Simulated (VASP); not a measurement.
**GaSb: single point with PBE+D3(BJ)**

System: GaSb, a slab with vacuum.

```
Ga Sb
1.0
     4.34917    0.00000    0.00000
    -2.17458    3.76649    0.00000
     0.00000    0.00000   18.91029
Ga Sb
2 2
Cartesian
  0.0000 2.5110 5.4430
  4.5908 2.0925 8.7244
  2.1746 1.2555 4.5000
  2.4162 3.3480 7.8493
```

This cell differs from its parent crystal: layers slid over each other, then relaxed in part.

* Program: VASP 6.6.1
* Task: single point
* Functional: PBE
* Dispersion: D3(BJ)
* Potentials or basis: VASP PAW PBE potentials, release 64 (Ga_d, Sb)
* Cutoff: 400 eV
* k mesh: 6 × 6 × 1
* Occupations: gaussian, width 0.05 eV
* Spin: no spin polarisation
* Dipole correction: yes
* Further INCAR settings: ALGO = Normal; EDIFF = 1e-06; NBANDS = 26; NELMDL = -8

```json
{
  "Largest force": "0.160 eV/Å",
  "Band gap on the k mesh": "zero (bands 18 and 19 overlap by 0.18 eV)",
  "Dispersion energy per atom": "-0.231 eV"
}
```

Forces in eV/Å, atoms in the order of the input:
```
Ga  -0.079  0.138  0.017
Ga   0.061 -0.105  0.017
Sb   0.040 -0.102 -0.017
Sb  -0.023  0.070 -0.017
```

Levels at points of the mesh, in eV from the Fermi level:
```csv
k point,band 14,band 15,band 16,band 17,band 18,band 19,band 20,band 21,band 22,band 23
"(0.00, 0.00, 0.00)",-2.03,-0.60,-0.37,0.03,0.14,0.66,1.12,2.32,3.51,3.64
"(0.50, 0.00, 0.00)",-5.59,-1.99,-1.55,-1.38,-1.05,0.69,1.18,2.16,3.21,5.13
"(0.00, 0.50, 0.00)",-5.68,-2.03,-1.65,-1.16,-0.97,0.49,0.98,2.25,3.50,5.04
"(0.50, 0.50, 0.00)",-5.46,-1.96,-1.84,-1.12,-1.01,0.46,1.46,2.23,2.98,5.20
```

It took 3.3 min on 1 thread of Intel Xeon 8481C (shared host), peak memory 0.35 GiB.

Caveat: the cell differs from its parent crystal (layers slid over each other, then relaxed in part); spin-orbit coupling is left out, which moves the levels of the heavy elements.
